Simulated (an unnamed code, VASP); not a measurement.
# Sc in VASP and in the unnamed code

```
Sc
1.0
     0.00000    2.27050    2.38402
     2.27050    0.00000    2.38402
     2.27050    2.27050    0.00000
Sc
1
Direct
  0.00000 0.00000 0.00000
```

Change from the starting cell: strain +0.000 along x and y, +0.050 along z, atoms carried along.

Alike in both runs: task single point; functional r2SCAN; k mesh 18 × 18 × 18; occupations gaussian, width 0.15 eV; no spin polarisation.

|  | VASP | unnamed code |
| --- | --- | --- |
| version | VASP 6.6.1 | unnamed code |
| potentials or method | VASP PAW PBE potentials, release 64 (Sc_sv) | scalar-relativistic, plane waves, PAW |
| plane-wave cutoff (eV) | 520 | 500 |
| valence electrons in the cell | 11 | 11 |

```tsv
	VASP	unnamed code	unnamed code less VASP
gap on the k mesh at the Fermi level (eV)	none	none	-
pressure (GPa)	1.3	1.1	-0.20
traceless stress, the component that is largest in VASP (GPa)	-0.54	-0.54	-0.001
```

VASP's potentials were made for PBE, not for r2SCAN. A gap of «none» marks a metal or a gap that the smearing closes.

How long it took:

- unnamed code: 10 s of wall time on 1 thread of an Arm Neoverse V2, started by `dft run input.yaml --threads 1 --pin off --max-ram 2560MiB --backend cpu --events-out ev --progress --plain --runs-dir out`.

Each time is that of a single run on a shared host, so it is rough. A time includes anything else that the run computed. The unnamed code was a development build.
